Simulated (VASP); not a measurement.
The system is ZrC.

```
CELL_PARAMETERS angstrom
3.42017 0.00000 0.00000
0.00000 7.19840 0.00000
0.00000 0.00000 3.93508
ATOMIC_POSITIONS crystal
Zr 0.00000 0.50000 0.05076
Zr 0.50000 0.50000 0.55074
Zr 0.50000 0.00000 0.55075
Zr 0.00000 0.00000 0.05075
C 0.00000 0.75000 0.55075
C 0.00000 0.25000 0.55075
C 0.50000 0.25000 0.05075
C 0.50000 0.75000 0.05075
```

| Property | Result |
| --- | --- |
| Program | VASP 6.6.1 |
| Task | relaxation of cell and atoms |
| Functional | PBEsol |
| Potentials or basis | VASP PAW PBE potentials, release 64 (Zr_sv, C) |
| Cutoff | 600 eV |
| k mesh | 10 × 6 × 10 |
| Occupations | gaussian, width 0.1 eV |
| Spin | no spin polarisation |

At the start: pressure 4.3 GPa; volume 12.11 Å³/atom.

How do energy, volume and symmetry change on relaxing?

Over 14 steps the energy falls by 745.5 meV/atom and the volume is 12.99 Å³/atom (+7.3 %); space group Cmmm (No. 65, to 0.1 Å) before and after.

Step by step:
| step | energy change (eV) | largest force (eV/Å) | pressure (GPa) | volume (Å³) |
| --- | --- | --- | --- | --- |
| 1 | 0.0000 | 0.0010 | 4.32 | 96.88 |
| 2 | -5.2665 | 0.0009 | 3.98 | 98.17 |
| 3 | -5.3651 | 0.0008 | 2.49 | 98.34 |
| 4 | -5.8847 | 0.0001 | 3.29 | 101.18 |
| 5 | -5.9074 | 0.0003 | 4.12 | 101.82 |
| 6 | -5.8705 | 0.0001 | -6.70 | 107.33 |
| 7 | -5.9592 | 0.0002 | -0.89 | 104.19 |
| 8 | -5.9592 | 0.0002 | -0.80 | 104.14 |
| 9 | -5.9622 | 0.0000 | 0.50 | 103.62 |
| 10 | -5.9634 | 0.0001 | 0.04 | 103.80 |
| 11 | -5.9635 | 0.0000 | 0.08 | 103.84 |
| 12 | -5.9636 | 0.0001 | 0.11 | 103.87 |
| 13 | -5.9636 | 0.0001 | -0.12 | 104.02 |
| 14 | -5.9636 | 0.0001 | 0.00 | 103.95 |

Final structure:
```
Zr C
1.0
     3.43046    0.00000    0.00000
     0.00000    6.18282    0.00000
     0.00000    0.00000    4.90090
Zr C
4 4
Direct
  0.00000 0.50000 0.05075
  0.50000 0.50000 0.55075
  0.50000 0.00000 0.55075
  0.00000 0.00000 0.05075
  0.00000 0.75000 0.55075
  0.00000 0.25000 0.55075
  0.50000 0.25000 0.05075
  0.50000 0.75000 0.05075
```

Caveat: a cell axis changed by over 15 % at a fixed basis, so the end point is rough; the PAW data sets were made with another functional, which shifts forces and pressure a little.

The PBEsol cell relaxation behind this (8 atoms in its input) took 2.3 h of wall time on one MPI rank of virtual AMD Turin. Command: `mpirun -np 1 vasp_std > vasp.out`. The host was shared with other jobs.
